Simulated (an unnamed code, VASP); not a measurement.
WS2: VASP beside the unnamed code

Contents of INCAR:

```
SYSTEM = WS2
PREC = Accurate ; ENCUT = 400
EDIFF = 1E-6 ; ISMEAR = 0
SIGMA = 0.04 ; LREAL = .False.
LASPH = .True. ; NELM = 120
ALGO = Normal ; ISIF = 2
LWAVE = .False. ; LCHARG = .False.
LDIPOL = .True. ; IDIPOL = 3
DIPOL = 0.5 0.5 0.624 ; NBANDS = 20
GGA_COMPAT = .False. ; NELMDL = -8
```

File KPOINTS:

```
regular mesh
0
Gamma
  12 12 1
  0 0 0
```

File POSCAR:

```
WS2
1.0
    3.1258070881      0.0000000000      0.0000000000
   -1.5629035440      2.7070283456      0.0000000000
    0.0000000000      0.0000000000     24.8530832732
S W
2 1
Direct
    0.6666666667      0.3333333333      0.5592981179
    0.6666666667      0.3333333333      0.6882514135
    0.3333333333      0.6666666667      0.6257434499
```

Input for the unnamed code:

```yaml
crystal:
  lattice:
    - [3.1258070881, 0.0, 0.0]
    - [-1.562903544, 2.7070283456, 0.0]
    - [0.0, 0.0, 24.8530832732]
  atoms:
    - { symbol: S, position: [0.6666666667, 0.3333333333, 0.5592981179] }
    - { symbol: W, position: [0.3333333333, 0.6666666667, 0.6257434499] }
    - { symbol: S, position: [0.6666666667, 0.3333333333, 0.6882514135] }
basis:
  ecutwfc: 420
kpoints:
  mp_grid: { grid: [12, 12, 1] }
hamiltonian:
  xc: lda
  pseudopotentials: { kind: paw, paw: { folder: soft_1 } }
scf:
  occupations: { method: gaussian, width: 0.04 }
  n_extra_bands: 7
  max_iter: 160
output:
  forces: true
  eigenvalues: true
  write_density: true
  write_potential: true
  elf: true
  volumetric_format: npy
efield:
  axis: 3
  dipole_correction: true
```

Alike in both runs: task single point; functional LDA; k mesh 12 × 12 × 1; occupations gaussian, width 0.04 eV; no spin polarisation.

|  | VASP | unnamed code |
| --- | --- | --- |
| version | VASP 6.6.1 | unnamed code |
| potentials or method | VASP PAW LDA potentials, release 64 (S, W_sv), cutoff 400 eV | scalar-relativistic, plane waves, PAW |
| valence electrons in the cell | 26 | 26 |

|  | VASP | unnamed code | unnamed code less VASP |
| --- | --- | --- | --- |
| gap on the k mesh at the Fermi level (eV) | 1.84 | 1.83 | -0.003 |
| least direct gap on the mesh (eV) | 2.11 | 2.10 | -0.010 |
| rms of the force components (eV/Å) | 0.713 | 0.722 | +0.0091 |

The unnamed code warns that its potentials were made for another functional, while VASP's fit it. LDA's correlation is that of Perdew and Zunger in VASP and of Perdew and Wang (1992) in the unnamed code. The unnamed code's warnings: xc potential rough in thin density.

Spin-orbit coupling is off throughout.

How long it took:

|  | VASP | unnamed code |
| --- | --- | --- |
| wall time | not given | 1.9 s |
| run on | 1 core | 4 threads |
| processor | Intel Xeon 8259CL | Intel Xeon 6975P-C (Granite Rapids) |
| launch command | `mpirun -np 1 vasp_std > vasp.out` | `dft run input.yaml --threads 4 --pin off --max-ram 10240MiB --backend cpu --events-out ev --progress --plain --runs-dir out` |

Each time is that of a single run on a shared host, so it is rough. A run may also have computed things that aren't shown. The unnamed code was a development build.
